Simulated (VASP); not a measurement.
# Si15Ge (F-43m) in VASP: notebook

Si15Ge is run at these levels: PBEsol; tasks: single point.

Program: VASP 6.6.1. These are calculated values, not measurements. Logs are shortened: lines on timing, memory, paths and dates and some standing lists are left out, and cuts for length are marked.

**1. The cell of the first run**

Symmetry: F-43m, No. 216, cubic system. Conventional cell: a = 10.893 Å, b = 10.893 Å, c = 10.893 Å, α = 90.00°, β = 90.00°, γ = 90.00°. Within 3.1 Å of Ge (site symmetry -43m) lie 4 Si at 2.38 Å. Within 3.1 Å of Si (site symmetry 2mm) lie 4 Si at 2.35 to 2.36 Å. Si (site symmetry -43m) has 4 Si at 2.36 Å within 3.1 Å. Si (site symmetry 3m) has 3 Si at 2.35 Å and 1 Ge at 2.38 Å within 3.1 Å. Within 3.1 Å of Si (site symmetry 3m) lie 4 Si at 2.36 Å.

**2. Single point, PBEsol**

The input, INCAR:

```
SYSTEM = Si15Ge
PREC     = Accurate       ! precision mode
ENCUT    = 520            ! plane-wave cutoff, eV
EDIFF    = 1E-6           ! SCF threshold, eV
ISMEAR   = 0              ! smearing method
SIGMA    = 0.02           ! smearing width, eV
LREAL    = Auto         
LASPH    = .TRUE.         ! aspherical terms in the spheres
NELM     = 100            ! most SCF steps
ALGO     = Normal         ! electronic algorithm
ISIF     = 2              ! what is computed and relaxed
LWAVE    = .FALSE.        ! write WAVECAR
LCHARG   = .FALSE.        ! write CHGCAR
GGA      = PS             ! functional
NBANDS   = 51             ! bands
```

The input, KPOINTS:

```
Automatic mesh
0
G
  6 6 6
  0 0 0
```

The input, POSCAR:

```
Si15Ge
1.0
    0.0000000000      5.4463349585      5.4463349585
    5.4463349585      0.0000000000      5.4463349585
    5.4463349585      5.4463349585      0.0000000000
Ge Si
1 15
Direct
    0.3750000000      0.3750000000      0.3750000000
    0.3750211148      0.3750211148      0.8749788852
    0.3750211148      0.8749788852      0.3750211148
    0.3750211148      0.8749788852      0.8749788852
    0.8749788852      0.3750211148      0.3750211148
    0.8749788852      0.3750211148      0.8749788852
    0.8749788852      0.8749788852      0.3750211148
    0.8750000000      0.8750000000      0.8750000000
    0.2486452903      0.2486452903      0.2486452903
    0.2486452903      0.2486452903      0.7540641291
    0.2486452903      0.7540641291      0.2486452903
    0.2498609404      0.7500463532      0.7500463532
    0.7540641291      0.2486452903      0.2486452903
    0.7500463532      0.2498609404      0.7500463532
    0.7500463532      0.7500463532      0.2498609404
    0.7500463532      0.7500463532      0.7500463532
```

Potentials or basis: VASP PAW PBE potentials, release 64 (Ge_d, Si).

The run is started by

```sh
$ cat potpaw_PBE.64/Ge_d/POTCAR potpaw_PBE.64/Si/POTCAR > POTCAR
$ mpirun -np 1 vasp_std > vasp.out
```

OUTCAR:

```text
SYSTEM = Si15Ge
   PREC = Accurate
   ENCUT = 520
   EDIFF = 1E-6
   ISMEAR = 0
   LREAL = Auto
   LASPH = .TRUE.
   NELM = 100
   ISIF = 2
   GGA = PS

 ion  position               nearest neighbor table
   1  0.375  0.375  0.375-  10 2.38  11 2.38  13 2.38   9 2.38
   2  0.375  0.375  0.875-   9 2.35  10 2.35  12 2.36  14 2.36
   3  0.375  0.875  0.375-   9 2.35  11 2.35  12 2.36  15 2.36
   4  0.375  0.875  0.875-  11 2.35  10 2.35  16 2.36  12 2.36
   5  0.875  0.375  0.375-   9 2.35  13 2.35  14 2.36  15 2.36
   6  0.875  0.375  0.875-  13 2.35  10 2.35  16 2.36  14 2.36
[... 8 lines left out ...]
  15  0.750  0.750  0.250-   8 2.36   5 2.36   3 2.36   7 2.36
  16  0.750  0.750  0.750-   8 2.36   6 2.36   7 2.36   4 2.36

  LATTYP: Found a face centered cubic cell.
 ALAT       =    10.8926699170

  Lattice vectors:

 A1 = (   0.0000000000,   5.4463349585,   5.4463349585)
 A2 = (   5.4463349585,   0.0000000000,   5.4463349585)
 A3 = (   5.4463349585,   5.4463349585,   0.0000000000)

Analysis of symmetry for initial positions (statically):
=====================================================================
 Subroutine PRICEL returns:
 Original cell was already a primitive cell.

 Routine SETGRP: Setting up the symmetry group for a
 face centered cubic supercell.

 Subroutine GETGRP returns: Found 24 space group operations
 (whereof  6 operations were pure point group operations)
 out of a pool of 48 trial point group operations.

The static configuration has the point symmetry C_3v.
 The point group associated with its full space group is T_d .

Analysis of symmetry for dynamics (positions and initial velocities):
=====================================================================
 Subroutine PRICEL returns:
 Original cell was already a primitive cell.

 Routine SETGRP: Setting up the symmetry group for a
 face centered cubic supercell.

 Subroutine GETGRP returns: Found 24 space group operations
 (whereof  6 operations were pure point group operations)
 out of a pool of 48 trial point group operations.

The dynamic configuration has the point symmetry C_3v.
 The point group associated with its full space group is T_d .

 Subroutine INISYM returns: Found 24 space group operations
 (whereof  6 operations are pure point group operations),
 and found     1 'primitive' translations

----------------------------------------------------------------------------------------

                                     Primitive cell

  volume of cell :     323.1045

  direct lattice vectors                    reciprocal lattice vectors
     0.000000000  5.446334958  5.446334958    -0.091804857  0.091804857  0.091804857
     5.446334958  0.000000000  5.446334958     0.091804857 -0.091804857  0.091804857
     5.446334958  5.446334958  0.000000000     0.091804857  0.091804857 -0.091804857

  length of vectors
     7.702280764  7.702280764  7.702280764     0.159010676  0.159010676  0.159010676

  position of ions in fractional coordinates (direct lattice)
     0.375000000  0.375000000  0.375000000
     0.375021115  0.375021115  0.874978885
     0.375021115  0.874978885  0.375021115
     0.375021115  0.874978885  0.874978885
     0.874978885  0.375021115  0.375021115
     0.874978885  0.375021115  0.874978885
[... 8 lines left out ...]
     0.750046353  0.750046353  0.249860940
     0.750046353  0.750046353  0.750046353

  ion indices of the primitive-cell ions
   primitive index   ion index
                 1           1
                 2           2
                 3           3
                 4           4
                 5           5
                 6           6
[... 8 lines left out ...]
                15          15
                16          16

----------------------------------------------------------------------------------------

 KPOINTS: Automatic mesh

Automatic generation of k-mesh.
 Grid dimensions read from file:
 generate k-points for:    6    6    6

 Generating k-lattice:

  Cartesian coordinates                     Fractional coordinates (reciprocal lattice)
    -0.015300809  0.015300809  0.015300809     0.166666667  0.000000000  0.000000000
     0.015300809 -0.015300809  0.015300809     0.000000000  0.166666667  0.000000000
     0.015300809  0.015300809 -0.015300809     0.000000000  0.000000000  0.166666667

  Length of vectors
     0.026501779  0.026501779  0.026501779

  Shift w.r.t. Gamma in fractional coordinates (k-lattice)
     0.000000000  0.000000000  0.000000000

 Subroutine IBZKPT returns following result:
 ===========================================

 Found     16 irreducible k-points:

 Following reciprocal coordinates:
            Coordinates               Weight
  0.000000  0.000000  0.000000      1.000000
  0.166667  0.000000  0.000000      8.000000
  0.333333  0.000000  0.000000      8.000000
  0.500000  0.000000  0.000000      4.000000
  0.166667  0.166667  0.000000      6.000000
  0.333333  0.166667  0.000000     24.000000
[... 8 lines left out ...]
 -0.333333  0.333333  0.166667     24.000000
 -0.333333  0.500000  0.166667     12.000000
   k-points           NKPTS =     16   k-points in BZ     NKDIM =     16   number of bands    NBANDS=     51
   number of dos      NEDOS =    301   number of ions     NIONS =     16
   total plane-waves  NPLWV = 216000
   dimension x,y,z NGX =    60 NGY =   60 NGZ =   60
   dimension x,y,z NGXF=   120 NGYF=  120 NGZF=  120
   ions per type =               1  15
   NGX,Y,Z   is equivalent  to a cutoff of  12.95, 12.95, 12.95 a.u.
   NGXF,Y,Z  is equivalent  to a cutoff of  25.90, 25.90, 25.90 a.u.
 SYSTEM =  Si15Ge
   PREC   = accura    normal or accurate (medium, high low for compatibility)
   ISTART =      0    job   : 0-new  1-cont  2-samecut
   ICHARG =      2    charge: 1-file 2-atom 10-const
   ISPIN  =      1    spin polarized calculation?
   LNONCOLLINEAR =      F non collinear calculations
   LSORBIT =      F    spin-orbit coupling
   LASPH  =      T    aspherical Exc in radial PAW
   ENCUT  =  520.0 eV  38.22 Ry    6.18 a.u.  14.32 14.32 14.32*2*pi/ulx,y,z
   NELM   =    100;   NELMIN=  2; NELMDL= -5     # of ELM steps
   EDIFF  = 0.1E-05   stopping-criterion for ELM
   LREAL  =      T    real-space projection
   EDIFFG = 0.1E-04   stopping-criterion for IOM
   NSW    =      0    number of steps for IOM
   IBRION =     -1    ionic relax: 0-MD 1-quasi-New 2-CG
   NFREE  =      0    steps in history (QN), initial steepest desc. (CG)
   ISIF   =      2    stress and relaxation
   ISYM   =      2    0-nonsym 1-usesym 2-fastsym
   POTIM  = 0.5000    time-step for ionic-motion
   TEBEG  =    0.0;   TEEND  =   0.0 temperature during run
   PSTRESS=    0.0 pullay stress
   NELECT =      74.0000    total number of electrons
   NUPDOWN=      -1.0000    fix difference up-down
   EMIN   =  10.00;   EMAX   =-10.00  energy-range for DOS
   EFERMI =   0.00;   METHOD = LEGACY
   ISMEAR =     0;   SIGMA  =   0.02  broadening in eV -4-tet -1-fermi 0-gaus
   EFERMI_NEDOS =   21; number of points for ismear=-14 and -15
   IALGO  =     38    algorithm
   IMIX   =      4    mixing-type and parameters
     AMIX     =   0.40;   BMIX     =  1.00
     AMIX_MAG =   1.60;   BMIX_MAG =  1.00
  volume/ion in A,a.u.               =      20.19       136.28
  Fermi-wavevector in a.u.,A,eV,Ry     =   1.001623  1.892793 13.650033  1.003249
  Thomas-Fermi vector in A             =   2.134057
   LORBIT       =      0    0 simple, 1 ext, 2 COOP (PROOUT), +10 PAW based schemes
   GGA     = PS    functional components
   LHFCALC =     F    Hartree Fock is set to
   AEXX    =    0.0000 exact exchange contribution
   IVDW    =     0    specifies the selected vdW correction
   LEPSILON=     F    determine dielectric tensor
   LRPA    =     F    only Hartree local field effects (RPA)
 non-spin polarized calculation
 Gauss-broadening in eV      SIGMA  =   0.02
  energy-cutoff  :      520.00
  volume of cell :      323.10
 maximum number of plane-waves:      8744
 NGX is ok and might be reduce to    60
   NGX = 29   NGY = 29   NGZ = 29

 number of electron      73.9999994 magnetization

 Free energy of the ion-electron system (eV)
  ---------------------------------------------------
  ext. energy  EPLUGINS =         0.00000000
  ---------------------------------------------------
  free energy    TOTEN  =       -91.10448680 eV

  energy without entropy =      -91.10448680  energy(sigma->0) =      -91.10448680

 E-fermi :   5.8886     XC(G=0):  -9.5935

 val. band max:        5.7201476070   @ k =   0.0000   0.0000   0.0000
 cond. band min:       6.1229551116   @ k =   0.0000   0.0000   0.0000
 fundamental gap:      0.4028075047
 Fermi energy:         5.8885759572

 k-point     1 :       0.0000    0.0000    0.0000
  band No.  band energies     occupation
      1     -18.3540      2.00000
      2     -18.3540      2.00000
      3     -18.3540      2.00000
      4     -18.3271      2.00000
      5     -18.3271      2.00000
      6      -6.3307      2.00000
[... 41 lines left out ...]
     48       8.2324      0.00000
     49       8.2324      0.00000

 k-point     2 :       0.1667    0.0000    0.0000
  band No.  band energies     occupation
      1     -18.3540      2.00000
      2     -18.3540      2.00000
      3     -18.3540      2.00000
      4     -18.3271      2.00000
      5     -18.3271      2.00000
      6      -6.2403      2.00000
[... 41 lines left out ...]
     48       8.2340      0.00000
     49       8.4486      0.00000

 k-point     3 :       0.3333    0.0000    0.0000
  band No.  band energies     occupation
      1     -18.3540      2.00000
      2     -18.3540      2.00000
      3     -18.3540      2.00000
      4     -18.3271      2.00000
      5     -18.3271      2.00000
      6      -5.9729      2.00000
[... 41 lines left out ...]
     48       8.3588      0.00000
     49       8.8835      0.00000

 k-point     4 :       0.5000    0.0000    0.0000
  band No.  band energies     occupation
      1     -18.3540      2.00000
      2     -18.3540      2.00000
      3     -18.3540      2.00000
      4     -18.3271      2.00000
      5     -18.3271      2.00000
      6      -5.5938      2.00000
[... 561 lines left out ...]
     48       9.0102      0.00000
     49       9.0670      0.00000

 k-point    15 :      -0.3333    0.3333    0.1667
  band No.  band energies     occupation
      1     -18.3540      2.00000
      2     -18.3540      2.00000
      3     -18.3540      2.00000
      4     -18.3271      2.00000
      5     -18.3271      2.00000
      6      -5.3658      2.00000
[... 41 lines left out ...]
     48       9.3187      0.00000
     49       9.3450      0.00000

 k-point    16 :      -0.3333    0.5000    0.1667
  band No.  band energies     occupation
      1     -18.3540      2.00000
      2     -18.3540      2.00000
      3     -18.3540      2.00000
      4     -18.3271      2.00000
      5     -18.3271      2.00000
      6      -5.2266      2.00000
[... 41 lines left out ...]
     48       9.1649      0.00000
     49       9.1728      0.00000
 [bands above 49 left out]

------------------------ aborting loop because EDIFF is reached ----------------------------------------

  FORCE on cell =-STRESS in cart. coord.  units (eV):
  Direction    XX          YY          ZZ          XY          YZ          ZX
  --------------------------------------------------------------------------------------
  -------------------------------------------------------------------------------------
  Total        0.1297112      0.1297112      0.1297112      0.0000000     -0.0000000     -0.0000000
  in kB        0.6431984      0.6431984      0.6431984      0.0000000     -0.0000000     -0.0000000
  external PRESSURE =       0.6431984 kB  Pullay stress =       0.0000000 kB

 VOLUME and BASIS-vectors are now :
 -----------------------------------------------------------------------------
  energy-cutoff  :      520.00
  volume of cell :      323.10
      direct lattice vectors                 reciprocal lattice vectors
     0.000000000  5.446334958  5.446334958    -0.091804857  0.091804857  0.091804857
     5.446334958  0.000000000  5.446334958     0.091804857 -0.091804857  0.091804857
     5.446334958  5.446334958  0.000000000     0.091804857  0.091804857 -0.091804857

 POSITION                                       TOTAL-FORCE (eV/Angst)
 -----------------------------------------------------------------------------------
      4.08475      4.08475      4.08475        -0.000000     -0.000000     -0.000000
      6.80792      6.80792      4.08498        -0.000000     -0.000000     -0.001458
      6.80792      4.08498      6.80792        -0.000000     -0.001458     -0.000000
      9.53086      6.80792      6.80792         0.001458     -0.000000     -0.000000
      4.08498      6.80792      6.80792        -0.001458     -0.000000     -0.000000
      6.80792      9.53086      6.80792        -0.000000      0.001458     -0.000000
[... 8 lines left out ...]
      5.44583      5.44583      8.17001        -0.001368     -0.001368      0.001368
      8.17001      8.17001      8.17001         0.001368      0.001368      0.001368
 -----------------------------------------------------------------------------------
    total drift:                               -0.000001     -0.000001     -0.000001

  FREE ENERGIE OF THE ION-ELECTRON SYSTEM (eV)
  ---------------------------------------------------
  free  energy   TOTEN  =       -91.1044867960 eV

  energy  without entropy=      -91.1044867960  energy(sigma->0) =      -91.10448680
```

It took 9.5 min on 1 thread of Intel Xeon Platinum 8375C at 2.90GHz (Ice Lake), shared host; peak memory 0.54 GiB.

Results:

```
Free energy            : -91.1045 eV
Pressure               : 0.1 GPa
Largest force          : 0.008 eV/Å
Band gap on the k mesh : 0.40 eV
```

Forces in eV/Å, atoms in the order of the input:
```
Ge   0.000  0.000  0.000
Si   0.000  0.000 -0.001
Si   0.000 -0.001  0.000
Si   0.001  0.000  0.000
Si  -0.001  0.000  0.000
Si   0.000  0.001  0.000
Si   0.000  0.000  0.001
Si   0.000  0.000  0.000
Si   0.005  0.005  0.005
Si  -0.005 -0.005  0.005
Si  -0.005  0.005 -0.005
Si   0.001 -0.001 -0.001
Si   0.005 -0.005 -0.005
Si  -0.001  0.001 -0.001
Si  -0.001 -0.001  0.001
Si   0.001  0.001  0.001
```

Caveat: semilocal functionals underestimate gaps, and a narrow one can read as zero; the PAW data sets were made with another functional, which shifts forces and pressure a little.

**3. Single point, PBEsol**

The input, INCAR:

```
PREC     = Accurate       # precision mode
ENCUT    = 520            # plane-wave cutoff, eV
EDIFF    = 1E-6           # SCF threshold, eV
ISMEAR   = 0              # smearing method
SIGMA    = 0.02           # smearing width, eV
LREAL    = Auto         
LASPH    = T              # aspherical terms in the spheres
NELM     = 80             # most SCF steps
ALGO     = Normal         # electronic algorithm
ISIF     = 2              # what is computed and relaxed
LWAVE    = F              # write WAVECAR
LCHARG   = F              # write CHGCAR
GGA      = PS             # functional
NBANDS   = 51             # bands
```

The input, KPOINTS:

```
Automatic mesh
0
Gamma
  6 6 6
```

POSCAR is that of step 2.

Potentials or basis: VASP PAW PBE potentials, release 64 (Ge_d, Si).

The run is started by

```sh
$ cat potpaw_PBE.64/Ge_d/POTCAR potpaw_PBE.64/Si/POTCAR > POTCAR
$ mpirun -np 1 vasp_std > vasp.out
```

Run time: 10 min. Hardware: 1 thread of Intel Xeon Platinum 8375C at 2.90GHz (Ice Lake), shared host; peak memory 0.53 GiB.

Results (log left out):

* Free energy: -91.1045 eV
* Pressure: 0.1 GPa
* Largest force: 0.008 eV/Å
* Band gap on the k mesh: 0.40 eV

Forces in eV/Å, atoms in the order of the input:
```
Ge   0.000  0.000  0.000
Si   0.000  0.000 -0.001
Si   0.000 -0.001  0.000
Si   0.001  0.000  0.000
Si  -0.001  0.000  0.000
Si   0.000  0.001  0.000
Si   0.000  0.000  0.001
Si   0.000  0.000  0.000
Si   0.005  0.005  0.005
Si  -0.005 -0.005  0.005
Si  -0.005  0.005 -0.005
Si   0.001 -0.001 -0.001
Si   0.005 -0.005 -0.005
Si  -0.001  0.001 -0.001
Si  -0.001 -0.001  0.001
Si   0.001  0.001  0.001
```

Levels at points of the mesh, in eV from the valence-band top:
| k point | band 34 | band 35 | band 36 | band 37 | band 38 | band 39 | band 40 | band 41 |
| --- | --- | --- | --- | --- | --- | --- | --- | --- |
| (0.00, 0.00, 0.00) | -1.16 | 0.00 | 0.00 | 0.00 | 0.40 | 0.61 | 0.61 | 0.61 |
| (0.50, 0.00, 0.00) | -0.81 | -0.81 | -0.73 | -0.73 | 1.32 | 1.36 | 1.37 | 1.37 |
| (0.50, 0.50, 0.00) | -1.41 | -1.35 | -1.31 | -1.31 | 0.98 | 1.06 | 2.30 | 2.30 |

Caveat: semilocal functionals underestimate gaps, and a narrow one can read as zero; the PAW data sets were made with another functional, which shifts forces and pressure a little. A k mesh can miss the band edges.
